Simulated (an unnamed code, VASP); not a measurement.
**One calculation of SiGe, two programs**

```
Si Ge
1.0
     3.92056    0.00000    0.00000
    -1.96028    3.39531    0.00000
     0.00000    0.00000   18.67644
Si Ge
2 2
Cartesian
  0.0000 2.2635 5.0882
  -1.9603 3.3953 9.6964
  1.9603 1.1318 4.5000
  0.0000 2.2635 9.1082
```

Alike in both runs: task single point; functional PBE; dispersion D3(BJ); k mesh 9 × 9 × 1; occupations gaussian, width 0.1 eV; no spin polarisation.

```csv
,VASP,unnamed code
version,VASP 6.6.1,unnamed code
potentials or method,"VASP PAW PBE potentials, release 64 (Si, Ge_d), cutoff 410 eV","scalar-relativistic, plane waves, PAW"
valence electrons in the cell,36,36
```

The unnamed code gave:

| Quantity | Value |
| --- | --- |
| gap on the k mesh at the Fermi level (eV) | 0.02 |
| least direct gap on the mesh (eV) | 0.02 |
| rms of the force components (eV/Å) | 0.094 |

Task: Which values does VASP return?

Result: gap on the k mesh at the Fermi level (eV): 0.02; least direct gap on the mesh (eV): 0.02; rms of the force components (eV/Å): 0.091.

Time and hardware:

|  | VASP | unnamed code |
| --- | --- | --- |
| wall time | not given | 5.3 s |
| run on | 1 core | 1 thread |
| processor | Intel Xeon Platinum 8488C (Sapphire Rapids) | Arm Neoverse V1 |
| launch command | `mpirun -np 1 vasp_std > vasp.out` | `dft run input.yaml --threads 1 --pin off --max-ram 3072MiB --backend cpu --events-out ev --progress --plain --runs-dir out` |

Each time is that of a single run on a shared host, so it is rough. A time includes anything else that the run computed. The unnamed code was a development build.
